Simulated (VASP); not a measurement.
Write the native input for VASP 6.6.1 that does the following.

* Task: relaxation of cell and atoms
* Functional: PBE
* Potentials or basis: VASP PAW PBE potentials, release 64 (Zr_sv, W_sv)
* Cutoff: 500 eV
* k mesh: 5 × 5 × 5
* Occupations: gaussian, width 0.2 eV
* Spin: no spin polarisation
* Dipole correction: no
* Further INCAR settings: ALGO = Normal; EDIFF = 1e-07; IBRION = 2; EDIFFG = -0.08; NSW = 36; ISIF = 3

The structure of Zr3W lies in POSCAR:

```
Zr3W
1.0
   -2.5872561300      2.5872561300      2.5872561300
    2.5872561300     -2.5872561300      2.5872561300
    2.5872561300      2.5872561300     -2.5872561300
Zr W
3 1
Direct
    0.0000000000      0.5000000000      0.5000000000
    0.5000000000      0.0000000000      0.5000000000
    0.5000000000      0.5000000000      0.0000000000
    0.0000000000      0.0000000000      0.0000000000
```

The cell was generated, and may not be a known phase.

One way to write it, as run:

INCAR

```
SYSTEM = Zr3W
PREC     = Accurate       ! precision mode
ENCUT    = 500            ! plane-wave cutoff, eV
EDIFF    = 1E-7           ! SCF threshold, eV
ISMEAR   = 0              ! smearing method
SIGMA    = 0.2            ! smearing width, eV
LREAL    = .False.        ! projectors in reciprocal space
LASPH    = .True.         ! aspherical terms in the spheres
NELM     = 120            ! most SCF steps
ALGO     = Normal         ! electronic algorithm
ISIF     = 3              ! what is computed and relaxed
LWAVE    = .False.        ! write WAVECAR
LCHARG   = .False.        ! write CHGCAR
GGA      = PE             ! functional
IBRION   = 2              ! ionic algorithm
NSW      = 36             ! ionic steps
EDIFFG   = -0.08          ! ionic threshold
GGA_COMPAT= .False.      
NELMIN   = 4
```

KPOINTS

```
regular mesh
0
Gamma
  5 5 5
  0 0 0
```

Potentials or basis: VASP PAW PBE potentials, release 64 (Zr_sv, W_sv).

Command:

```bash
$ cat potpaw_PBE.64/Zr_sv/POTCAR potpaw_PBE.64/W_sv/POTCAR > POTCAR
$ mpirun -np 1 vasp_std > vasp.out
```

Results of the run:

```json
{
 "Relaxed volume": "22.87 Å³/atom",
 "Relaxed cell": "a = 4.917 Å, b = 4.917 Å, c = 4.917 Å, α = 109.47°, β = 109.47°, γ = 109.47°",
 "Space group after relaxing (to 0.1 Å)": "Im-3m (No. 229)",
 "Energy gained by relaxing": "605.3 meV/atom",
 "Ionic steps": "4",
 "Pressure after relaxing": "-0.4 GPa",
 "Band gap on the k mesh": "zero (bands 25 and 26 overlap by 0.67 eV)"
}
```

Caveat: the volume moved by over 15 % at a fixed basis, so the end points are rough; spin-orbit coupling is left out, which moves the levels of the heavy elements.

Run time: 3.5 min on 1 thread of Intel Xeon 8481C, with other jobs on the host, peak memory 0.21 GiB.
